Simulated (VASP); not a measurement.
# Fe in VASP: single point with PBEsol

Aim: the single point of Fe with PBEsol.

All numbers are computed with VASP 6.6.1; they aren't measurements. Logs are shortened: lines on timing, memory, paths and dates and some standing lists are left out, and cuts for length are marked.

### Step 1. The cell of the first run

The cell holds a slab with vacuum, 5 atoms: a = 2.415 Å, b = 2.415 Å, c = 23.886 Å, α = 90.00°, β = 90.00°, γ = 109.47°.

### Step 2. Single point, PBEsol, collinear spin, ferromagnetic start

INCAR

```
PREC = Accurate
ENCUT = 520
EDIFF = 1E-6
ISMEAR = -1
SIGMA = 0.1
LREAL = False
LASPH = True
NELM = 150
ALGO = Normal
ISIF = 2
LWAVE = False
LCHARG = False
ISPIN = 2
MAGMOM = 2.5 2.5 2.5 2.5 2.5
LORBIT = 11
LMAXMIX = 4
LDIPOL = True
IDIPOL = 3
DIPOL = 0.5 0.5 0.500
GGA = PS
NBANDS = 32
EFIELD = -0.2
```

KPOINTS

```
regular mesh
0
Gamma
  18 18 1
```

POSCAR

```
Fe
1.0
    2.4145914292      0.0000000000      0.0000000000
   -0.8048638097      2.2764986311      0.0000000000
    0.0000000000      0.0000000000     23.8860000000
Fe
5
Direct
    0.0000000000      0.0000000000      0.3357236197
    0.5000000000      0.5000000000      0.4176481027
    0.0000000000      0.0000000000      0.4999999638
    0.5000000000      0.5000000000      0.5823518891
    0.0000000000      0.0000000000      0.6642764247
```

Potentials or basis: VASP PAW PBE potentials, release 64 (Fe).

The run is started by

```
> cat potpaw_PBE.64/Fe/POTCAR > POTCAR
> mpirun -np 1 vasp_std > vasp.out
```

OUTCAR:

```text
PREC = Accurate
   ENCUT = 520
   EDIFF = 1E-6
   ISMEAR = -1
   LREAL = False
   LASPH = True
   NELM = 150
   ISIF = 2
   ISPIN = 2
   LORBIT = 11
   GGA = PS

 ion  position               nearest neighbor table
   1  0.000  0.000  0.336-   2 2.40   2 2.40   2 2.78   2 2.78
   2  0.500  0.500  0.418-   1 2.40   1 2.40   3 2.41   3 2.41   1 2.78   1 2.78   3 2.78   3 2.78

   3  0.000  0.000  0.500-   2 2.41   2 2.41   4 2.41   4 2.41   2 2.78   2 2.78   4 2.78   4 2.78

   4  0.500  0.500  0.582-   5 2.40   5 2.40   3 2.41   3 2.41   5 2.78   5 2.78   3 2.78   3 2.78

   5  0.000  0.000  0.664-   4 2.40   4 2.40   4 2.78   4 2.78

  LATTYP: Found a base centered orthorhombic cell.
 ALAT       =     2.7881300232
 B/A-ratio  =     1.4142135624
 C/A-ratio  =     8.5670323124

  Lattice vectors:

 A1 = (   2.4145914292,   0.0000000000,   0.0000000000)
 A2 = (  -0.8048638097,   2.2764986311,   0.0000000000)
 A3 = (   0.0000000000,   0.0000000000,  23.8860000000)

Analysis of symmetry for initial positions (statically):
=====================================================================
 Subroutine PRICEL returns:
 Original cell was already a primitive cell.

 Routine SETGRP: Setting up the symmetry group for a
 base centered orthorhombic supercell.

 Subroutine GETGRP returns: Found  8 space group operations
 (whereof  8 operations were pure point group operations)
 out of a pool of  8 trial point group operations.

The static configuration has the point symmetry D_2h.

Analysis of symmetry for dynamics (positions and initial velocities):
=====================================================================
 An external electric field (EFIELD) may reduce the allowed symmetry operations
 Subroutine PRICEL returns:
 Original cell was already a primitive cell.

 Routine SETGRP: Setting up the symmetry group for a
 base centered orthorhombic supercell.

 Subroutine GETGRP returns: Found  4 space group operations
 (whereof  4 operations were pure point group operations)
 out of a pool of  8 trial point group operations.

The dynamic configuration has the point symmetry C_2v.

Analysis of structural, dynamic, and magnetic symmetry:
=====================================================================
 Subroutine PRICEL returns:
 Original cell was already a primitive cell.

 Routine SETGRP: Setting up the symmetry group for a
 base centered orthorhombic supercell.

 Subroutine GETGRP returns: Found  4 space group operations
 (whereof  4 operations were pure point group operations)
 out of a pool of  8 trial point group operations.

The overall configuration has the point symmetry C_2v.

 Subroutine INISYM returns: Found  4 space group operations
 (whereof  4 operations are pure point group operations),
 and found     1 'primitive' translations

----------------------------------------------------------------------------------------

                                     Primitive cell

  volume of cell :     131.2969

  direct lattice vectors                    reciprocal lattice vectors
     2.414591429  0.000000000  0.000000000     0.414148741  0.146423692  0.000000000
    -0.804863810  2.276498631  0.000000000     0.000000000  0.439271075  0.000000000
     0.000000000  0.000000000 23.886000000     0.000000000  0.000000000  0.041865528

  length of vectors
     2.414591429  2.414591429 23.886000000     0.439271075  0.439271075  0.041865528

  position of ions in fractional coordinates (direct lattice)
     0.000000000  0.000000000  0.335723620
     0.500000000  0.500000000  0.417648103
     0.000000000  0.000000000  0.499999964
     0.500000000  0.500000000  0.582351889
     0.000000000  0.000000000  0.664276425

  ion indices of the primitive-cell ions
   primitive index   ion index
                 1           1
                 2           2
[... 33 lines left out ...]
  0.055556  0.000000  0.000000      4.000000
  0.111111  0.000000  0.000000      4.000000
  0.166667  0.000000  0.000000      4.000000
  0.222222  0.000000  0.000000      4.000000
  0.277778  0.000000  0.000000      4.000000
[... 16 lines left out ...]
 -0.277778  0.055556  0.000000      4.000000
 -0.222222  0.055556  0.000000      4.000000
 [... further k-points ...]
   k-points           NKPTS =     91   k-points in BZ     NKDIM =     91   number of bands    NBANDS=     32
   number of dos      NEDOS =    301   number of ions     NIONS =      5
   total plane-waves  NPLWV =  58320
   dimension x,y,z NGX =    18 NGY =   18 NGZ =  180
   dimension x,y,z NGXF=    36 NGYF=   36 NGZF=  360
   ions per type =               5
   NGX,Y,Z   is equivalent  to a cutoff of  12.39, 12.39, 12.53 a.u.
   NGXF,Y,Z  is equivalent  to a cutoff of  24.79, 24.79, 25.06 a.u.
 SYSTEM =  unknown system
   PREC   = accura    normal or accurate (medium, high low for compatibility)
   ISTART =      0    job   : 0-new  1-cont  2-samecut
   ICHARG =      2    charge: 1-file 2-atom 10-const
   ISPIN  =      2    spin polarized calculation?
   LNONCOLLINEAR =      F non collinear calculations
   LSORBIT =      F    spin-orbit coupling
   LASPH  =      T    aspherical Exc in radial PAW
   ENCUT  =  520.0 eV  38.22 Ry    6.18 a.u.   4.49  4.49 44.41*2*pi/ulx,y,z
   NELM   =    150;   NELMIN=  2; NELMDL= -5     # of ELM steps
   EDIFF  = 0.1E-05   stopping-criterion for ELM
   LREAL  =      F    real-space projection
   EDIFFG = 0.1E-04   stopping-criterion for IOM
   NSW    =      0    number of steps for IOM
   IBRION =     -1    ionic relax: 0-MD 1-quasi-New 2-CG
   NFREE  =      0    steps in history (QN), initial steepest desc. (CG)
   ISIF   =      2    stress and relaxation
   ISYM   =      2    0-nonsym 1-usesym 2-fastsym
   POTIM  = 0.5000    time-step for ionic-motion
   TEBEG  =    0.0;   TEEND  =   0.0 temperature during run
   PSTRESS=    0.0 pullay stress
   NELECT =      40.0000    total number of electrons
   NUPDOWN=      -1.0000    fix difference up-down
   EMIN   =  10.00;   EMAX   =-10.00  energy-range for DOS
   EFERMI =   0.00;   METHOD = LEGACY
   ISMEAR =    -1;   SIGMA  =   0.10  broadening in eV -4-tet -1-fermi 0-gaus
   EFERMI_NEDOS =   21; number of points for ismear=-14 and -15
   IALGO  =     38    algorithm
   IMIX   =      4    mixing-type and parameters
     AMIX     =   0.40;   BMIX     =  1.00
     AMIX_MAG =   1.60;   BMIX_MAG =  1.00
  volume/ion in A,a.u.               =      26.26       177.21
  Fermi-wavevector in a.u.,A,eV,Ry     =   1.101565  2.081655 16.509918  1.213445
  Thomas-Fermi vector in A             =   2.237994
   LORBIT       =     11    0 simple, 1 ext, 2 COOP (PROOUT), +10 PAW based schemes
   GGA     = PS    functional components
   LHFCALC =     F    Hartree Fock is set to
   AEXX    =    0.0000 exact exchange contribution
   IVDW    =     0    specifies the selected vdW correction
   LEPSILON=     F    determine dielectric tensor
   LRPA    =     F    only Hartree local field effects (RPA)
 spin polarized calculation
  energy-cutoff  :      520.00
  volume of cell :      131.30
 maximum number of plane-waves:      3615
 NGX is ok and might be reduce to    18
   NGX =  9   NGY =  9   NGZ = 89

 dipolmoment           0.000000      0.000000      0.054853 electrons x Angstroem

 number of electron      40.0000005 magnetization      11.3122227

 dipolmoment           0.000000      0.000000     -0.069057 electrons x Angstroem

 Free energy of the ion-electron system (eV)
  ---------------------------------------------------
  ext. energy  EPLUGINS =         0.00000000
  ---------------------------------------------------
  free energy    TOTEN  =       -42.70237735 eV

  energy without entropy =      -42.51794379  energy(sigma->0) =      -42.61016057

 E-fermi :  -0.2405     XC(G=0):  -6.4616

 val. band max:       -0.2409246749   @ k =   0.4444   0.2778   0.0000
 cond. band min:      -0.2386045690   @ k =   0.4444   0.2778   0.0000
 fundamental gap:      0.0023201059
 Fermi energy:        -0.2404916894

 spin component 1

 k-point     1 :       0.0000    0.0000    0.0000
  band No.  band energies     occupation
      1      -8.7809      1.00000
      2      -7.8429      1.00000
      3      -6.5347      1.00000
      4      -5.6354      1.00000
      5      -5.4804      1.00000
      6      -3.7887      1.00000
[... 829 lines left out ...]
     31       3.1446      0.00000
     32       5.1442      0.00000

 [... further k-points ...]

 spin component 2

 k-point     1 :       0.0000    0.0000    0.0000
  band No.  band energies     occupation
      1      -8.4936      1.00000
      2      -7.5103      1.00000
      3      -6.0794      1.00000
      4      -4.7716      1.00000
      5      -4.2753      1.00000
      6      -2.1046      1.00000
[... 829 lines left out ...]
     31       4.3273      0.00000
     32       5.5605      0.00000

 [... further k-points ...]

------------------------ aborting loop because EDIFF is reached ----------------------------------------

 vacuum level on the upper side and lower side of the slab       (xc-potential included)         0.779        -1.460

  FORCE on cell =-STRESS in cart. coord.  units (eV):
  Direction    XX          YY          ZZ          XY          YZ          ZX
  --------------------------------------------------------------------------------------
  -------------------------------------------------------------------------------------
  Total       -1.1190436     -1.3675306      0.1349490     -0.3514138      0.0000000      0.0000000
  in kB      -13.6553583    -16.6875726      1.6467425     -4.2881985      0.0000000      0.0000000
  external PRESSURE =      -9.5653961 kB  Pullay stress =       0.0000000 kB

 VOLUME and BASIS-vectors are now :
 -----------------------------------------------------------------------------
  energy-cutoff  :      520.00
  volume of cell :      131.30
      direct lattice vectors                 reciprocal lattice vectors
     2.414591429  0.000000000  0.000000000     0.414148741  0.146423692  0.000000000
    -0.804863810  2.276498631  0.000000000     0.000000000  0.439271075  0.000000000
     0.000000000  0.000000000 23.886000000     0.000000000  0.000000000  0.041865528

 POSITION                                       TOTAL-FORCE (eV/Angst)
 -----------------------------------------------------------------------------------
      0.00000      0.00000      8.01909         0.000000      0.000000     -0.007304
      0.80486      1.13825      9.97594         0.000000      0.000000      0.001767
      0.00000      0.00000     11.94300         0.000000      0.000000      0.004070
      0.80486      1.13825     13.91006         0.000000      0.000000      0.004859
      0.00000      0.00000     15.86691         0.000000      0.000000     -0.003392
 -----------------------------------------------------------------------------------
    total drift:                                0.000000      0.000000      0.003635

  FREE ENERGIE OF THE ION-ELECTRON SYSTEM (eV)
  ---------------------------------------------------
  free  energy   TOTEN  =       -42.7023773518 eV

  energy  without entropy=      -42.5179437869  energy(sigma->0) =      -42.61016057

 vacuum level on the upper side and lower side of the slab         5.307         2.905

 total charge

# of ion       s       p       d       tot
------------------------------------------
    1        0.497   0.437   6.244   7.178
    2        0.510   0.586   6.289   7.385
    3        0.511   0.587   6.284   7.382
    4        0.510   0.586   6.292   7.388
    5        0.497   0.436   6.248   7.181
--------------------------------------------------
tot          2.527   2.631  31.357  36.514

 magnetization (x)

# of ion       s       p       d       tot
------------------------------------------
    1       -0.004  -0.015   2.437   2.418
    2       -0.014  -0.048   2.190   2.128
    3       -0.012  -0.046   2.104   2.046
    4       -0.014  -0.048   2.192   2.130
    5       -0.004  -0.014   2.439   2.421
--------------------------------------------------
tot         -0.047  -0.170  11.361  11.144
```

Wall time 55 min (1 thread of AMD EPYC 9755, shared host); peak memory 0.61 GiB.

Results:

- Free energy: -42.7024 eV
- Largest force: 0.007 eV/Å
- Net moment: 11.31 μB per cell
- Site moments: Fe +2.42, +2.13, +2.05 (each value once) μB
- Valence electrons inside the program's atomic spheres: Fe 7.18, 7.38, 7.39 (each value once)

Forces on the atoms (eV/Å):
```
Fe   0.000  0.000 -0.007
Fe   0.000  0.000  0.002
Fe   0.000  0.000  0.004
Fe   0.000  0.000  0.005
Fe   0.000  0.000 -0.003
```

Caveat: the PAW data sets were made with another functional, which shifts forces and pressure a little.
